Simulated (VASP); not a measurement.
# FePt (F-43m) in VASP: notebook

FePt is run at these levels: PBE; tasks: single point, relaxation of cell and atoms.

Everything below comes from runs of VASP 6.6.1. Logs are shortened: lines on timing, memory, paths and dates and some standing lists are left out, and cuts for length are marked.

**1. The cell of the first run**

It takes space group F-43m (No. 216, cubic). Conventional cell: a = 5.324 Å, b = 5.324 Å, c = 5.324 Å, α = 90.00°, β = 90.00°, γ = 90.00°. Fe (site symmetry -43m) has 4 Pt at 2.31 Å within 3.0 Å. Pt (site symmetry -43m) has 4 Fe at 2.31 Å within 3.0 Å.

**2. Single point, PBE**

INCAR

```
SYSTEM = FePt
PREC = Accurate ; ENCUT = 520
EDIFF = 1E-6 ; ISMEAR = 0
SIGMA = 0.1 ; LREAL = .False.
LASPH = .True. ; NELM = 80
ALGO = Fast ; ISIF = 2
LWAVE = .False. ; LCHARG = .True.
GGA = PE ; LELF = .True.
LVHAR = .True. ; NBANDS = 16
```

KPOINTS

```
Automatic mesh
0
Gamma
  6 6 6
  0 0 0
```

POSCAR

```
FePt
1.0
    0.0000000000      2.6621261190      2.6621261190
    2.6621261190      0.0000000000      2.6621261190
    2.6621261190      2.6621261190      0.0000000000
Fe Pt
1 1
Direct
    0.0000000000      0.0000000000      0.0000000000
    0.7500000000      0.7500000000      0.7500000000
```

Potentials or basis: VASP PAW PBE potentials, release 64 (Fe, Pt).

Started as:

```bash
> cat potpaw_PBE.64/Fe/POTCAR potpaw_PBE.64/Pt/POTCAR > POTCAR
> mpirun -np 1 vasp_std > vasp.out
```

OUTCAR:

```text
SYSTEM = FePt
   PREC = Accurate
   ENCUT = 520
   EDIFF = 1E-6
   ISMEAR = 0
   LREAL = .False.
   LASPH = .True.
   NELM = 80
   ISIF = 2
   GGA = PE

 ion  position               nearest neighbor table
   1  0.000  0.000  0.000-   2 2.31   2 2.31   2 2.31   2 2.31
   2  0.750  0.750  0.750-   1 2.31   1 2.31   1 2.31   1 2.31

  LATTYP: Found a face centered cubic cell.
 ALAT       =     5.3242522380

  Lattice vectors:

 A1 = (   0.0000000000,   2.6621261190,   2.6621261190)
 A2 = (   2.6621261190,   0.0000000000,   2.6621261190)
 A3 = (   2.6621261190,   2.6621261190,   0.0000000000)

Analysis of symmetry for initial positions (statically):
=====================================================================
 Subroutine PRICEL returns:
 Original cell was already a primitive cell.

 Routine SETGRP: Setting up the symmetry group for a
 face centered cubic supercell.

 Subroutine GETGRP returns: Found 24 space group operations
 (whereof 24 operations were pure point group operations)
 out of a pool of 48 trial point group operations.

The static configuration has the point symmetry T_d .

Analysis of symmetry for dynamics (positions and initial velocities):
=====================================================================
 Subroutine PRICEL returns:
 Original cell was already a primitive cell.

 Routine SETGRP: Setting up the symmetry group for a
 face centered cubic supercell.

 Subroutine GETGRP returns: Found 24 space group operations
 (whereof 24 operations were pure point group operations)
 out of a pool of 48 trial point group operations.

The dynamic configuration has the point symmetry T_d .

 Subroutine INISYM returns: Found 24 space group operations
 (whereof 24 operations are pure point group operations),
 and found     1 'primitive' translations

----------------------------------------------------------------------------------------

                                     Primitive cell

  volume of cell :      37.7325

  direct lattice vectors                    reciprocal lattice vectors
     0.000000000  2.662126119  2.662126119    -0.187819802  0.187819802  0.187819802
     2.662126119  0.000000000  2.662126119     0.187819802 -0.187819802  0.187819802
     2.662126119  2.662126119  0.000000000     0.187819802  0.187819802 -0.187819802

  length of vectors
[... 71 lines left out ...]
   ENCUT  =  520.0 eV  38.22 Ry    6.18 a.u.   7.00  7.00  7.00*2*pi/ulx,y,z
   NELM   =     80;   NELMIN=  2; NELMDL= -5     # of ELM steps
   EDIFF  = 0.1E-05   stopping-criterion for ELM
   LREAL  =      F    real-space projection
   EDIFFG = 0.1E-04   stopping-criterion for IOM
   NSW    =      0    number of steps for IOM
   IBRION =     -1    ionic relax: 0-MD 1-quasi-New 2-CG
   NFREE  =      0    steps in history (QN), initial steepest desc. (CG)
   ISIF   =      2    stress and relaxation
   ISYM   =      2    0-nonsym 1-usesym 2-fastsym
   POTIM  = 0.5000    time-step for ionic-motion
   TEBEG  =    0.0;   TEEND  =   0.0 temperature during run
   PSTRESS=    0.0 pullay stress
   NELECT =      18.0000    total number of electrons
   NUPDOWN=      -1.0000    fix difference up-down
   EMIN   =  10.00;   EMAX   =-10.00  energy-range for DOS
   EFERMI =   0.00;   METHOD = LEGACY
   ISMEAR =     0;   SIGMA  =   0.10  broadening in eV -4-tet -1-fermi 0-gaus
   EFERMI_NEDOS =   21; number of points for ismear=-14 and -15
   IALGO  =     68    algorithm
   IMIX   =      4    mixing-type and parameters
     AMIX     =   0.40;   BMIX     =  1.00
     AMIX_MAG =   1.60;   BMIX_MAG =  1.00
  volume/ion in A,a.u.               =      18.87       127.32
  Fermi-wavevector in a.u.,A,eV,Ry     =   1.279166  2.417274 22.262759  1.636267
  Thomas-Fermi vector in A             =   2.411667
   LORBIT       =      0    0 simple, 1 ext, 2 COOP (PROOUT), +10 PAW based schemes
   GGA     = PE    functional components
   LHFCALC =     F    Hartree Fock is set to
   AEXX    =    0.0000 exact exchange contribution
   IVDW    =     0    specifies the selected vdW correction
   LEPSILON=     F    determine dielectric tensor
   LRPA    =     F    only Hartree local field effects (RPA)
 non-spin polarized calculation
 RMM-DIIS sequential band-by-band and
 Gauss-broadening in eV      SIGMA  =   0.10
  energy-cutoff  :      520.00
  volume of cell :       37.73
 maximum number of plane-waves:      1034
   NGX = 13   NGY = 13   NGZ = 13

 number of electron      18.0000007 magnetization

 Free energy of the ion-electron system (eV)
  ---------------------------------------------------
  ext. energy  EPLUGINS =         0.00000000
  ---------------------------------------------------
  free energy    TOTEN  =       -12.31520878 eV

  energy without entropy =      -12.29962893  energy(sigma->0) =      -12.30741886

 E-fermi :   5.1054     XC(G=0): -11.0136

 val. band max:        5.0379834577   @ k =   0.5000   0.3333   0.1667
 cond. band min:       5.1341943865   @ k =  -0.1667   0.1667   0.0000
 fundamental gap:      0.0962109289
 Fermi energy:         5.1054213031

 k-point     1 :       0.0000    0.0000    0.0000
  band No.  band energies     occupation
      1      -2.2045      2.00000
      2       0.8029      2.00000
      3       0.8029      2.00000
      4       0.8029      2.00000
      5       0.8600      2.00000
      6       0.8600      2.00000
[... 281 lines left out ...]
      3       0.8527      2.00000
      4       1.3139      2.00000
      5       1.9169      2.00000
      6       2.0781      2.00000
[... 8 lines left out ...]
     15      16.8321      0.00000
     16      17.7416      0.00000

------------------------ aborting loop because EDIFF is reached ----------------------------------------

  FORCE on cell =-STRESS in cart. coord.  units (eV):
  Direction    XX          YY          ZZ          XY          YZ          ZX
  --------------------------------------------------------------------------------------
  -------------------------------------------------------------------------------------
  Total       -0.1235772     -0.1235772     -0.1235772      0.0000000      0.0000000      0.0000000
  in kB       -5.2472638     -5.2472638     -5.2472638      0.0000000      0.0000000      0.0000000
  external PRESSURE =      -5.2472638 kB  Pullay stress =       0.0000000 kB

 VOLUME and BASIS-vectors are now :
 -----------------------------------------------------------------------------
  energy-cutoff  :      520.00
  volume of cell :       37.73
      direct lattice vectors                 reciprocal lattice vectors
     0.000000000  2.662126119  2.662126119    -0.187819802  0.187819802  0.187819802
     2.662126119  0.000000000  2.662126119     0.187819802 -0.187819802  0.187819802
     2.662126119  2.662126119  0.000000000     0.187819802  0.187819802 -0.187819802

 POSITION                                       TOTAL-FORCE (eV/Angst)
 -----------------------------------------------------------------------------------
      0.00000      0.00000      0.00000         0.000000      0.000000      0.000000
      3.99319      3.99319      3.99319        -0.000000     -0.000000     -0.000000
 -----------------------------------------------------------------------------------
    total drift:                                0.000001      0.000001      0.000001

  FREE ENERGIE OF THE ION-ELECTRON SYSTEM (eV)
  ---------------------------------------------------
  free  energy   TOTEN  =       -12.3152087832 eV

  energy  without entropy=      -12.2996289274  energy(sigma->0) =      -12.30741886
```

It took 15 s on 1 thread of AMD EPYC 7R13, shared host; peak memory 0.16 GiB.

What came out:

* Free energy: -12.3152 eV
* Pressure: -0.5 GPa
* Band gap on the k mesh: zero (bands 9 and 10 overlap by 0.80 eV)

Caveat: spin-orbit coupling is left out, which moves the levels of the heavy elements; the run has no spin polarisation. Spin polarisation is off, so any magnetic state and its effect on volume and gap are missing.

**3. Relaxation of cell and atoms, PBE**

This run uses another cell than the first one, of 14.71 Å³/atom.

INCAR

```
  ALGO = Normal
  EDIFF = 1E-6
  EDIFFG = -0.04
  ENCUT = 600
  GGA = PE
  IBRION = 2
  ISIF = 3
  ISMEAR = 0
  LASPH = True
  LCHARG = False
  LREAL = False
  LWAVE = False
  NELM = 80
  NSW = 90
  PREC = Accurate
  SIGMA = 0.1
```

KPOINTS

```
k-points
0
Gamma
  6 6 6
```

POSCAR

```
FePt
1.0
    0.0000000000      2.4503576758      2.4503576758
    2.4503576758      0.0000000000      2.4503576758
    2.4503576758      2.4503576758      0.0000000000
Fe Pt
1 1
Direct
    0.0000000000      0.0000000000      0.0000000000
    0.7500000000      0.7500000000      0.7500000000
```

Potentials or basis: VASP PAW PBE potentials, release 64 (Fe, Pt).

Started as:

```bash
> cat potpaw_PBE.64/Fe/POTCAR potpaw_PBE.64/Pt/POTCAR > POTCAR
> mpirun -np 1 vasp_std > vasp.out
```

Wall time 39 s (1 thread of AMD EPYC 7R13, shared host); peak memory 0.17 GiB.

The run converged. Its results:

- Free energy: -12.3120 eV
- Relaxed volume: 18.81 Å³/atom
- Relaxed cell: a = 3.761 Å, b = 3.761 Å, c = 3.761 Å, α = 60.00°, β = 60.00°, γ = 60.00°
- Space group after relaxing (to 0.1 Å): F-43m (No. 216)
- Energy gained by relaxing: 594.8 meV/atom
- Ionic steps: 5
- Pressure after relaxing: 0.0 GPa
- Band gap on the k mesh: zero (bands 9 and 10 overlap by 0.81 eV)

Step by step:
```tsv
step	energy change (eV)	largest force (eV/Å)	pressure (GPa)	volume (Å³)
1	0.0000	0.0000	58.65	29.43
2	0.8660	0.0000	-19.47	58.84
3	-1.1740	0.0000	-4.01	38.82
4	-1.1880	0.0000	-1.27	37.98
5	-1.1895	0.0000	0.02	37.61
```

Final structure:
```xyz
2
Lattice="0.0000 2.6593 2.6593 2.6593 0.0000 2.6593 2.6593 2.6593 0.0000" Properties=species:S:1:pos:R:3 pbc="T T T"
Fe    0.0000    0.0000    0.0000
Pt    3.9890    3.9890    3.9890
```

Levels at points of the mesh, in eV from the Fermi level:
```csv
k point,band 5,band 6,band 7,band 8,band 9,band 10,band 11,band 12,band 13
"(0.00, 0.00, 0.00)",-4.26,-4.26,-1.07,-1.07,-1.07,0.38,0.38,11.82,11.82
"(0.50, 0.00, 0.00)",-3.92,-3.61,-1.65,-0.65,-0.65,0.10,0.10,1.23,8.70
"(0.50, 0.50, 0.00)",-3.02,-2.90,-2.12,-1.09,0.30,0.30,1.56,1.69,4.15
```

Caveat: the k points lie up to 0.34 Å⁻¹ apart in the final cell, too coarse for converged energies and pressures of a metal; the volume moved by over 15 % at a fixed basis, so the end points are rough; spin-orbit coupling is left out, which moves the levels of the heavy elements; the run has no spin polarisation.

**4. Single point, PBE**

INCAR

```
ALGO     = Normal         # electronic algorithm
EDIFF    = 1E-6           # SCF threshold, eV
ENCUT    = 520            # plane-wave cutoff, eV
GGA      = PE             # functional
ISIF     = 2              # what is computed and relaxed
ISMEAR   = 0              # smearing method
LASPH    = T              # aspherical terms in the spheres
LCHARG   = F              # write CHGCAR
LREAL    = F              # projectors in reciprocal space
LWAVE    = F              # write WAVECAR
NBANDS   = 16             # bands
NELM     = 80             # most SCF steps
PREC     = Accurate       # precision mode
SIGMA    = 0.1            # smearing width, eV
```

KPOINTS

```
k-points
0
Gamma
  18 18 18
```

POSCAR

```
FePt
1.0
    0.0000000000      2.6616711946      2.6616711946
    2.6616711946      0.0000000000      2.6616711946
    2.6616711946      2.6616711946      0.0000000000
Fe Pt
1 1
Direct
    0.0000000000      0.0000000000      0.0000000000
    0.2500000000      0.2500000000      0.2500000000
```

Started as:

```bash
> cat potpaw_PBE.64/Fe/POTCAR potpaw_PBE.64/Pt/POTCAR > POTCAR
> mpirun -np 1 vasp_std > vasp.out
```

Run time: 74 s. Hardware: 1 thread of AMD EPYC 7R13, shared host; peak memory 0.26 GiB.

Results (log left out):

```
Free energy            : -12.3088 eV
Pressure               : -0.6 GPa
Band gap on the k mesh : zero (bands 9 and 10 overlap by 0.91 eV)
```

Levels at points of the mesh, in eV from the Fermi level:
| k point | band 7 | band 8 | band 9 | band 10 | band 11 | band 12 |
| --- | --- | --- | --- | --- | --- | --- |
| (0.00, 0.00, 0.00) | -1.06 | -1.06 | -1.06 | 0.38 | 0.38 | 11.82 |
| (0.50, 0.00, 0.00) | -1.61 | -0.65 | -0.65 | 0.11 | 0.11 | 1.23 |
| (0.50, 0.50, 0.00) | -2.10 | -1.08 | 0.30 | 0.30 | 1.56 | 1.70 |

Caveat: spin-orbit coupling is left out, which moves the levels of the heavy elements; the run has no spin polarisation.

**5. Relaxation of cell and atoms, PBE**

INCAR

```
SYSTEM = FePt
PREC = Accurate
ENCUT = 600
EDIFF = 1E-6
ISMEAR = 0
SIGMA = 0.1
LREAL = .FALSE.
LASPH = .TRUE.
NELM = 80
ALGO = Fast
ISIF = 3
LWAVE = .FALSE.
LCHARG = .FALSE.
GGA = PE
IBRION = 2
NSW = 100
EDIFFG = -0.01
```

KPOINTS

```
regular mesh
0
G
  18 18 18
  0 0 0
```

POSCAR

```
FePt
1.0
    0.0000000000      2.6621261190      2.6621261190
    2.6621261190      0.0000000000      2.6621261190
    2.6621261190      2.6621261190      0.0000000000
Fe Pt
1 1
Direct
    0.0000000000      0.0000000000      0.0000000000
    0.2500000000      0.2500000000      0.2500000000
```

Potentials or basis: VASP PAW PBE potentials, release 64 (Fe, Pt).

Started as:

```bash
> cat potpaw_PBE.64/Fe/POTCAR potpaw_PBE.64/Pt/POTCAR > POTCAR
> mpirun -np 1 vasp_std > vasp.out
```

OUTCAR:

```text
SYSTEM = FePt
   PREC = Accurate
   ENCUT = 600
   EDIFF = 1E-6
   ISMEAR = 0
   LREAL = .FALSE.
   LASPH = .TRUE.
   NELM = 80
   ISIF = 3
   GGA = PE
   IBRION = 2
   NSW = 100
   EDIFFG = -0.01

 ion  position               nearest neighbor table
   1  0.000  0.000  0.000-   2 2.31   2 2.31   2 2.31   2 2.31
   2  0.250  0.250  0.250-   1 2.31   1 2.31   1 2.31   1 2.31

  LATTYP: Found a face centered cubic cell.
 ALAT       =     5.3242522380

  Lattice vectors:

 A1 = (   0.0000000000,   2.6621261190,   2.6621261190)
 A2 = (   2.6621261190,   0.0000000000,   2.6621261190)
 A3 = (   2.6621261190,   2.6621261190,   0.0000000000)

Analysis of symmetry for initial positions (statically):
=====================================================================
 Subroutine PRICEL returns:
[... 268 lines left out ...]
      5       0.8685      2.00000
      6       0.8685      2.00000
      7       4.0621      2.00000
      8       4.0621      2.00000
      9       4.0621      2.00000
     10       5.5196      0.00000
     11       5.5196      0.00000
     12      16.9861      0.00000
     13      16.9862      0.00000
[... 354 lines left out ...]
  band No.  band energies     occupation
      1      -1.1777      2.00000
      2       0.5367      2.00000
      3       0.6628      2.00000
      4       0.8748      2.00000
      5       1.2101      2.00000
      6       1.3066      2.00000
      7       3.6240      2.00000
      8       4.0213      2.00000
      9       4.2178      2.00000
     10       5.3589      0.00145
     11       5.5682      0.00000
     12      10.9170      0.00000
     13      14.2502      0.00000

 [... further k-points ...]

------------------------ aborting loop because EDIFF is reached ----------------------------------------

  FORCE on cell =-STRESS in cart. coord.  units (eV):
  Direction    XX          YY          ZZ          XY          YZ          ZX
  --------------------------------------------------------------------------------------
  -------------------------------------------------------------------------------------
  Total       -0.0041599     -0.0041599     -0.0041599      0.0000000      0.0000000      0.0000000
  in kB       -0.1775353     -0.1775353     -0.1775353      0.0000000      0.0000000      0.0000000
  external PRESSURE =      -0.1775353 kB  Pullay stress =       0.0000000 kB
[... 17 lines left out ...]
  FREE ENERGIE OF THE ION-ELECTRON SYSTEM (eV)
  ---------------------------------------------------
  free  energy   TOTEN  =       -12.3086011995 eV

  energy  without entropy=      -12.2900249759  energy(sigma->0) =      -12.29931309

 reached required accuracy - stopping structural energy minimisation
```

OSZICAR:

```text
N       E                     dE             d eps       ncg     rms          rms(c)
DAV:   1     0.116024836101E+03    0.11602E+03   -0.95289E+03  5070   0.164E+03
DAV:   2    -0.491929013092E+01   -0.12094E+03   -0.11057E+03  5210   0.293E+02
DAV:   3    -0.136100691288E+02   -0.86908E+01   -0.82105E+01  6530   0.862E+01
[... 30 lines left out ...]
RMM:   4    -0.123086448142E+02    0.17246E-02   -0.25064E-03  5088   0.807E-01    0.944E-02
RMM:   5    -0.123085967241E+02    0.48090E-04   -0.33607E-04  5168   0.252E-01    0.501E-02
RMM:   6    -0.123086057905E+02   -0.90663E-05   -0.17819E-04  5271   0.101E-01    0.273E-02
RMM:   7    -0.123086005055E+02    0.52849E-05   -0.38556E-05  5299   0.836E-02    0.928E-03
RMM:   8    -0.123086011995E+02   -0.69400E-06   -0.98919E-06  4672   0.259E-02
   3 F= -.12308601E+02 E0= -.12299313E+02  d E =-.387777E-03
```

CONTCAR:

```text
FePt
   1.00000000000000
     0.0000000000000000    2.6576153154914421    2.6576153154914421
     2.6576153154914421    0.0000000000000000    2.6576153154914421
     2.6576153154914421    2.6576153154914421   -0.0000000000000000
  Fe              Pt
     1     1
Direct
     0.0000000000000000    0.0000000000000000    0.0000000000000000
     0.2500000000000000    0.2500000000000000    0.2500000000000000

  0.00000000E+00  0.00000000E+00  0.00000000E+00
  0.00000000E+00  0.00000000E+00  0.00000000E+00
```

Wall time 3.5 min (1 thread of AMD EPYC 7R13, shared host); peak memory 0.29 GiB.

What came out:

```yaml
Free_energy: -12.3086 eV
Relaxed_volume: 18.77 Å³/atom
Relaxed_cell: a = 3.758 Å, b = 3.758 Å, c = 3.758 Å, α = 60.00°, β = 60.00°, γ = 60.00°
Space_group_after_relaxing_to_0.1_Å: F-43m (No. 216)
Energy_gained_by_relaxing: 0.2 meV/atom
Ionic_steps: 3
Pressure_after_relaxing: 0.0 GPa
Band_gap_on_the_k_mesh: zero (bands 9 and 10 overlap by 0.92 eV)
```

Step by step:
```tsv
step	energy change (eV)	largest force (eV/Å)	pressure (GPa)	volume (Å³)
1	0.0000	0.0000	-0.61	37.73
2	0.0001	0.0000	0.76	37.34
3	-0.0004	0.0000	-0.02	37.54
```

Final structure:
```
Fe Pt
1.0
     0.00000    2.65762    2.65762
     2.65762    0.00000    2.65762
     2.65762    2.65762    0.00000
Fe Pt
1 1
Cartesian
  0.0000 0.0000 0.0000
  1.3288 1.3288 1.3288
```

Levels at points of the mesh, in eV from the Fermi level:
```
           k point  band 5  band 6  band 7  band 8  band 9  band 10  band 11  band 12  band 13
(0.00, 0.00, 0.00)   -4.27   -4.27   -1.07   -1.07   -1.07     0.39     0.39    11.85    11.85
(0.50, 0.00, 0.00)   -3.92   -3.61   -1.63   -0.65   -0.65     0.11     0.11     1.24     8.74
(0.50, 0.50, 0.00)   -3.01   -2.90   -2.11   -1.09    0.31     0.31     1.57     1.71     4.18
```

Caveat: spin-orbit coupling is left out, which moves the levels of the heavy elements; the run has no spin polarisation. Spin polarisation is off, so any magnetic state and its effect on volume and gap are missing.

**6. Summary**

```tsv
task	cell	k mesh	cutoff (eV)	gap on the mesh (eV)	pressure (GPa)	relaxed volume (Å³/atom)
single point	a = 3.765 Å, angles 60.0°, 2 atoms	6 × 6 × 6	520	none	-0.5	-
relaxation of cell and atoms	relaxed from a = 3.465 Å, angles 60.0°, 2 atoms	6 × 6 × 6	600	none	0.0	18.81
single point	a = 3.764 Å, angles 60.0°, 2 atoms	18 × 18 × 18	520	none	-0.6	-
relaxation of cell and atoms	relaxed from a = 3.765 Å, angles 60.0°, 2 atoms	18 × 18 × 18	600	none	0.0	18.77
```

Alike in all rows: level PBE; potentials or basis VASP PAW PBE potentials, release 64 (Fe, Pt); no spin polarisation; smearing gaussian 0.1 eV.

Caveats: some runs use coarse meshes; spin-orbit coupling is left out, which moves the levels of the heavy elements; the run has no spin polarisation; the volume moved by over 15 % at a fixed basis, so the end points are rough (at least some runs).

Total energies depend on the potentials used, so only differences within one code and one set of settings carry meaning.

The gap in the log of VASP goes by the Fermi energy; the results here count the filled bands.